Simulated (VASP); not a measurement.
# BaTiO3 (Pm-3m) in VASP: single point with LDA

Aim: the single point of BaTiO3 with LDA.

Program: VASP 6.6.1. These are calculated values, not measurements. Logs are shortened: lines on timing, memory, paths and dates and some standing lists are left out, and cuts for length are marked.

## 1. The cell of the first run

It takes space group Pm-3m (No. 221, cubic). The conventional cell has a = 4.006 Å, b = 4.006 Å, c = 4.006 Å, α = 90.00°, β = 90.00°, γ = 90.00°. Ba (site symmetry m-3m) has 12 O at 2.83 Å and 8 Ti at 3.47 Å within 3.7 Å. Within 2.7 Å of Ti (site symmetry m-3m) lie 6 O at 2.00 Å. O (site symmetry 4/mmm) has 2 Ti at 2.00 Å within 2.7 Å.

## 2. Single point, LDA

The input, INCAR:

```
SYSTEM = BaTiO3
PREC = Accurate
ENCUT = 600
EDIFF = 1E-6
ISMEAR = 0
SIGMA = 0.1
LREAL = .False.
LASPH = .True.
NELM = 120
ALGO = Normal
ISIF = 2
LWAVE = .False.
LCHARG = .False.
GGA = CA
NBANDS = 28
GGA_COMPAT = .False.
```

The input, KPOINTS:

```
regular mesh
0
Gamma
  6 6 6
  0 0 0
```

The input, POSCAR:

```
BaTiO3
1.0
    4.0060000000      0.0000000000      0.0000000000
    0.0000000000      4.0060000000      0.0000000000
    0.0000000000      0.0000000000      4.0060000000
Ba Ti O
1 1 3
Direct
    0.5000000000      0.5000000000      0.5000000000
    0.0000000000      0.0000000000      0.0000000000
    0.5000000000      0.0000000000      0.0000000000
    0.0000000000      0.5000000000      0.0000000000
    0.0000000000      0.0000000000      0.5000000000
```

Potentials or basis: VASP PAW LDA potentials, release 64 (Ba_sv, Ti_sv, O).

Launch:

```console
$ cat potpaw_LDA.64/Ba_sv/POTCAR potpaw_LDA.64/Ti_sv/POTCAR potpaw_LDA.64/O/POTCAR > POTCAR
$ mpirun -np 1 vasp_std > vasp.out
```

OUTCAR:

```text
SYSTEM = BaTiO3
   PREC = Accurate
   ENCUT = 600
   EDIFF = 1E-6
   ISMEAR = 0
   LREAL = .False.
   LASPH = .True.
   NELM = 120
   ISIF = 2
   GGA = CA

 ion  position               nearest neighbor table
   1  0.500  0.500  0.500-   3 2.83   4 2.83   5 2.83   3 2.83   4 2.83   3 2.83   5 2.83   3 2.83
                             4 2.83   5 2.83   4 2.83   5 2.83   2 3.47   2 3.47   2 3.47   2 3.47
   2  0.000  0.000  0.000-   3 2.00   4 2.00   5 2.00   5 2.00   4 2.00   3 2.00   1 3.47   1 3.47
                             1 3.47   1 3.47   1 3.47   1 3.47   1 3.47   1 3.47
   3  0.500  0.000  0.000-   2 2.00   2 2.00   1 2.83   1 2.83   1 2.83   1 2.83
   4  0.000  0.500  0.000-   2 2.00   2 2.00   1 2.83   1 2.83   1 2.83   1 2.83
   5  0.000  0.000  0.500-   2 2.00   2 2.00   1 2.83   1 2.83   1 2.83   1 2.83

  LATTYP: Found a simple cubic cell.
 ALAT       =     4.0060000000

  Lattice vectors:

 A1 = (   4.0060000000,   0.0000000000,   0.0000000000)
 A2 = (   0.0000000000,   4.0060000000,   0.0000000000)
 A3 = (   0.0000000000,   0.0000000000,   4.0060000000)

Analysis of symmetry for initial positions (statically):
=====================================================================
 Subroutine PRICEL returns:
 Original cell was already a primitive cell.

 Routine SETGRP: Setting up the symmetry group for a
 simple cubic supercell.

 Subroutine GETGRP returns: Found 48 space group operations
 (whereof 48 operations were pure point group operations)
 out of a pool of 48 trial point group operations.

The static configuration has the point symmetry O_h .

Analysis of symmetry for dynamics (positions and initial velocities):
=====================================================================
 Subroutine PRICEL returns:
 Original cell was already a primitive cell.

 Routine SETGRP: Setting up the symmetry group for a
 simple cubic supercell.

 Subroutine GETGRP returns: Found 48 space group operations
 (whereof 48 operations were pure point group operations)
 out of a pool of 48 trial point group operations.

The dynamic configuration has the point symmetry O_h .

 Subroutine INISYM returns: Found 48 space group operations
 (whereof 48 operations are pure point group operations),
 and found     1 'primitive' translations

----------------------------------------------------------------------------------------

                                     Primitive cell

  volume of cell :      64.2884

  direct lattice vectors                    reciprocal lattice vectors
     4.006000000  0.000000000  0.000000000     0.249625562  0.000000000  0.000000000
     0.000000000  4.006000000  0.000000000     0.000000000  0.249625562  0.000000000
     0.000000000  0.000000000  4.006000000     0.000000000  0.000000000  0.249625562

  length of vectors
     4.006000000  4.006000000  4.006000000     0.249625562  0.249625562  0.249625562

  position of ions in fractional coordinates (direct lattice)
     0.500000000  0.500000000  0.500000000
     0.000000000  0.000000000  0.000000000
     0.500000000  0.000000000  0.000000000
     0.000000000  0.500000000  0.000000000
     0.000000000  0.000000000  0.500000000

  ion indices of the primitive-cell ions
   primitive index   ion index
                 1           1
                 2           2
                 3           3
                 4           4
                 5           5

----------------------------------------------------------------------------------------

 KPOINTS: regular mesh

Automatic generation of k-mesh.
 Grid dimensions read from file:
 generate k-points for:    6    6    6

 Generating k-lattice:

  Cartesian coordinates                     Fractional coordinates (reciprocal lattice)
     0.041604260  0.000000000  0.000000000     0.166666667  0.000000000  0.000000000
     0.000000000  0.041604260  0.000000000     0.000000000  0.166666667  0.000000000
     0.000000000  0.000000000  0.041604260     0.000000000  0.000000000  0.166666667

  Length of vectors
     0.041604260  0.041604260  0.041604260

  Shift w.r.t. Gamma in fractional coordinates (k-lattice)
     0.000000000  0.000000000  0.000000000

 Subroutine IBZKPT returns following result:
 ===========================================

 Found     20 irreducible k-points:

 Following reciprocal coordinates:
            Coordinates               Weight
  0.000000  0.000000  0.000000      1.000000
  0.166667  0.000000  0.000000      6.000000
  0.333333  0.000000  0.000000      6.000000
  0.500000  0.000000  0.000000      3.000000
  0.166667  0.166667  0.000000     12.000000
  0.333333  0.166667  0.000000     24.000000
[... 12 lines left out ...]
  0.500000  0.500000  0.333333      6.000000
  0.500000  0.500000  0.500000      1.000000
   k-points           NKPTS =     20   k-points in BZ     NKDIM =     20   number of bands    NBANDS=     28
   number of dos      NEDOS =    301   number of ions     NIONS =      5
   total plane-waves  NPLWV =  32768
   dimension x,y,z NGX =    32 NGY =   32 NGZ =   32
   dimension x,y,z NGXF=    64 NGYF=   64 NGZF=   64
   ions per type =               1   1   3
   NGX,Y,Z   is equivalent  to a cutoff of  13.28, 13.28, 13.28 a.u.
   NGXF,Y,Z  is equivalent  to a cutoff of  26.56, 26.56, 26.56 a.u.
 SYSTEM =  BaTiO3
   PREC   = accura    normal or accurate (medium, high low for compatibility)
   ISTART =      0    job   : 0-new  1-cont  2-samecut
   ICHARG =      2    charge: 1-file 2-atom 10-const
   ISPIN  =      1    spin polarized calculation?
   LNONCOLLINEAR =      F non collinear calculations
   LSORBIT =      F    spin-orbit coupling
   LASPH  =      T    aspherical Exc in radial PAW
   ENCUT  =  600.0 eV  44.10 Ry    6.64 a.u.   8.00  8.00  8.00*2*pi/ulx,y,z
   NELM   =    120;   NELMIN=  2; NELMDL= -5     # of ELM steps
   EDIFF  = 0.1E-05   stopping-criterion for ELM
   LREAL  =      F    real-space projection
   EDIFFG = 0.1E-04   stopping-criterion for IOM
   NSW    =      0    number of steps for IOM
   IBRION =     -1    ionic relax: 0-MD 1-quasi-New 2-CG
   NFREE  =      0    steps in history (QN), initial steepest desc. (CG)
   ISIF   =      2    stress and relaxation
   ISYM   =      2    0-nonsym 1-usesym 2-fastsym
   POTIM  = 0.5000    time-step for ionic-motion
   TEBEG  =    0.0;   TEEND  =   0.0 temperature during run
   PSTRESS=    0.0 pullay stress
   NELECT =      40.0000    total number of electrons
   NUPDOWN=      -1.0000    fix difference up-down
   EMIN   =  10.00;   EMAX   =-10.00  energy-range for DOS
   EFERMI =   0.00;   METHOD = LEGACY
   ISMEAR =     0;   SIGMA  =   0.10  broadening in eV -4-tet -1-fermi 0-gaus
   EFERMI_NEDOS =   21; number of points for ismear=-14 and -15
   IALGO  =     38    algorithm
   IMIX   =      4    mixing-type and parameters
     AMIX     =   0.40;   BMIX     =  1.00
     AMIX_MAG =   1.60;   BMIX_MAG =  1.00
  volume/ion in A,a.u.               =      12.86        86.77
  Fermi-wavevector in a.u.,A,eV,Ry     =   1.397603  2.641087 26.576187  1.953295
  Thomas-Fermi vector in A             =   2.520843
   LORBIT       =      0    0 simple, 1 ext, 2 COOP (PROOUT), +10 PAW based schemes
   GGA     = CA    functional components
   LHFCALC =     F    Hartree Fock is set to
   AEXX    =    0.0000 exact exchange contribution
   IVDW    =     0    specifies the selected vdW correction
   LEPSILON=     F    determine dielectric tensor
   LRPA    =     F    only Hartree local field effects (RPA)
 non-spin polarized calculation
 Gauss-broadening in eV      SIGMA  =   0.10
  energy-cutoff  :      600.00
  volume of cell :       64.29
 maximum number of plane-waves:      2176
   NGX = 17   NGY = 17   NGZ = 17

 number of electron      39.9999998 magnetization

 Free energy of the ion-electron system (eV)
  ---------------------------------------------------
  ext. energy  EPLUGINS =         0.00000000
  ---------------------------------------------------
  free energy    TOTEN  =       -44.10359609 eV

  energy without entropy =      -44.10359609  energy(sigma->0) =      -44.10359609

 E-fermi :   4.1097     XC(G=0): -11.7240

 val. band max:        3.5007018853   @ k =   0.5000   0.5000   0.5000
 cond. band min:       5.1526967190   @ k =   0.0000   0.0000   0.0000
 fundamental gap:      1.6519948337
 Fermi energy:         4.1097176114

 k-point     1 :       0.0000    0.0000    0.0000
  band No.  band energies     occupation
      1     -52.3964      2.00000
      2     -29.0095      2.00000
      3     -29.0095      2.00000
      4     -29.0095      2.00000
      5     -21.1600      2.00000
      6     -13.0743      2.00000
[... 20 lines left out ...]
     27       8.3906      0.00000
     28      10.6723      0.00000

 k-point     2 :       0.1667    0.0000    0.0000
  band No.  band energies     occupation
      1     -52.3962      2.00000
      2     -29.0229      2.00000
      3     -29.0089      2.00000
      4     -29.0089      2.00000
      5     -21.1301      2.00000
      6     -13.0985      2.00000
[... 20 lines left out ...]
     27       8.9336      0.00000
     28      11.3303      0.00000

 k-point     3 :       0.3333    0.0000    0.0000
  band No.  band energies     occupation
      1     -52.3956      2.00000
      2     -29.0495      2.00000
      3     -29.0079      2.00000
      4     -29.0079      2.00000
      5     -21.0691      2.00000
      6     -13.2339      2.00000
[... 20 lines left out ...]
     27      10.1971      0.00000
     28      11.7272      0.00000

 k-point     4 :       0.5000    0.0000    0.0000
  band No.  band energies     occupation
      1     -52.3954      2.00000
      2     -29.0627      2.00000
      3     -29.0073      2.00000
      4     -29.0073      2.00000
      5     -21.0379      2.00000
      6     -13.3236      2.00000
[... 20 lines left out ...]
     27      10.9758      0.00000
     28      11.6344      0.00000

 k-point     5 :       0.1667    0.1667    0.0000
  band No.  band energies     occupation
      1     -52.3959      2.00000
      2     -29.0226      2.00000
      3     -29.0219      2.00000
      4     -29.0084      2.00000
      5     -21.1028      2.00000
      6     -13.0773      2.00000
[... 20 lines left out ...]
     27       9.4595      0.00000
     28      11.5923      0.00000

 k-point     6 :       0.3333    0.1667    0.0000
  band No.  band energies     occupation
      1     -52.3954      2.00000
      2     -29.0486      2.00000
      3     -29.0210      2.00000
      4     -29.0074      2.00000
      5     -21.0470      2.00000
      6     -13.1312      2.00000
[... 339 lines left out ...]
      5     -20.9455      2.00000
      6     -12.5806      2.00000
[... 20 lines left out ...]
     27      11.2635      0.00000
     28      11.2635      0.00000

 k-point    18 :       0.5000    0.3333    0.3333
  band No.  band energies     occupation
      1     -52.3938      2.00000
      2     -29.0578      2.00000
      3     -29.0445      2.00000
      4     -29.0442      2.00000
      5     -20.9262      2.00000
      6     -12.4681      2.00000
[... 20 lines left out ...]
     27      11.1235      0.00000
     28      11.1968      0.00000

 k-point    19 :       0.5000    0.5000    0.3333
  band No.  band energies     occupation
      1     -52.3935      2.00000
      2     -29.0570      2.00000
      3     -29.0570      2.00000
      4     -29.0437      2.00000
      5     -20.9081      2.00000
      6     -12.2779      2.00000
[... 20 lines left out ...]
     27      10.8251      0.00000
     28      11.1706      0.00000

 k-point    20 :       0.5000    0.5000    0.5000
  band No.  band energies     occupation
      1     -52.3933      2.00000
      2     -29.0564      2.00000
      3     -29.0564      2.00000
      4     -29.0564      2.00000
      5     -20.8907      2.00000
      6     -12.1247      2.00000
[... 20 lines left out ...]
     27      11.1708      0.00000
     28      11.1708      0.00000

------------------------ aborting loop because EDIFF is reached ----------------------------------------

  FORCE on cell =-STRESS in cart. coord.  units (eV):
  Direction    XX          YY          ZZ          XY          YZ          ZX
  --------------------------------------------------------------------------------------
  -------------------------------------------------------------------------------------
  Total       -2.9938781     -2.9938781     -2.9938781      0.0000000     -0.0000000     -0.0000000
  in kB      -74.6125468    -74.6125468    -74.6125468      0.0000000     -0.0000000     -0.0000000
  external PRESSURE =     -74.6125468 kB  Pullay stress =       0.0000000 kB

 VOLUME and BASIS-vectors are now :
 -----------------------------------------------------------------------------
  energy-cutoff  :      600.00
  volume of cell :       64.29
      direct lattice vectors                 reciprocal lattice vectors
     4.006000000  0.000000000  0.000000000     0.249625562  0.000000000  0.000000000
     0.000000000  4.006000000  0.000000000     0.000000000  0.249625562  0.000000000
     0.000000000  0.000000000  4.006000000     0.000000000  0.000000000  0.249625562

 POSITION                                       TOTAL-FORCE (eV/Angst)
 -----------------------------------------------------------------------------------
      2.00300      2.00300      2.00300         0.000000      0.000000      0.000000
      0.00000      0.00000      0.00000         0.000000      0.000000      0.000000
      2.00300      0.00000      0.00000         0.000000      0.000000      0.000000
      0.00000      2.00300      0.00000         0.000000      0.000000      0.000000
      0.00000      0.00000      2.00300         0.000000      0.000000      0.000000
 -----------------------------------------------------------------------------------
    total drift:                                0.000000      0.000000     -0.000000

  FREE ENERGIE OF THE ION-ELECTRON SYSTEM (eV)
  ---------------------------------------------------
  free  energy   TOTEN  =       -44.1035960851 eV

  energy  without entropy=      -44.1035960851  energy(sigma->0) =      -44.10359609
```

It took 24 s on 1 thread of Intel Xeon (Emerald Rapids), shared host; peak memory 0.18 GiB.

What came out:

```yaml
Free_energy: -44.1036 eV
Pressure: -7.5 GPa
Band_gap_on_the_k_mesh: 1.65 eV (least direct gap 1.80 eV)
```

Caveat: the cell stands under tension; spin-orbit coupling is left out, which moves the levels of the heavy elements.
